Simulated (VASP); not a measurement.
Here is a VASP 6.6.1 calculation.

INCAR

```
  ALGO = Normal
  EDIFF = 1E-6
  ENCUT = 600
  GGA = PE
  GGA_COMPAT = False
  ISIF = 2
  ISMEAR = 0
  ISPIN = 2
  LASPH = True
  LCHARG = False
  LMAXMIX = 4
  LORBIT = 11
  LREAL = False
  LWAVE = False
  MAGMOM = 4 1 0 0
  NBANDS = 30
  NELM = 200
  PREC = Accurate
  SIGMA = 0.15
```

KPOINTS

```
k-points
0
Gamma
  4 4 3
```

File POSCAR:

```
MnRuN2
1.0
    2.9584195129      0.0000000000      0.0000000000
    0.0000000000      2.9584195129      0.0000000000
    0.0000000000      0.0000000000      4.3549112733
Mn Ru N
1 1 2
Direct
    0.0000000000      0.0000000000      0.0000000000
    0.5000000000      0.5000000000      0.5000000000
    0.5000000000      0.5000000000      0.0000000000
    0.0000000000      0.0000000000      0.5000000000
```

Potentials or basis: VASP PAW PBE potentials, release 64 (Mn_pv, Ru_pv, N).

Run with:

```console
$ cat potpaw_PBE.64/Mn_pv/POTCAR potpaw_PBE.64/Ru_pv/POTCAR potpaw_PBE.64/N/POTCAR > POTCAR
$ mpirun -np 1 vasp_std > vasp.out
```

Q: Estimate the site moments.

A: Mn +3.24; Ru -0.67; N -0.00, -0.13 μB.

Q: Predict the pressure.

A: 0.9 GPa.

Q: What does it give for the net moment?

A: 2.47 μB per cell.

Stress tensor (GPa, compression positive):
```
0.68 0.00 0.00
0.00 0.68 0.00
0.00 0.00 1.49
```

Caveat: the k points lie up to 0.53 Å⁻¹ apart; an empty level that is flat over the whole mesh can mark a ghost state of the potentials, or a narrow d or f band; a cell with one magnetic atom can't hold antiferromagnetic order, which such compounds often take.

Run time: the PBE single point behind this (4 atoms in its input) took 30 s of wall time on one MPI rank of Intel Xeon (Emerald Rapids). The machine was shared with other jobs, which can slow a run.
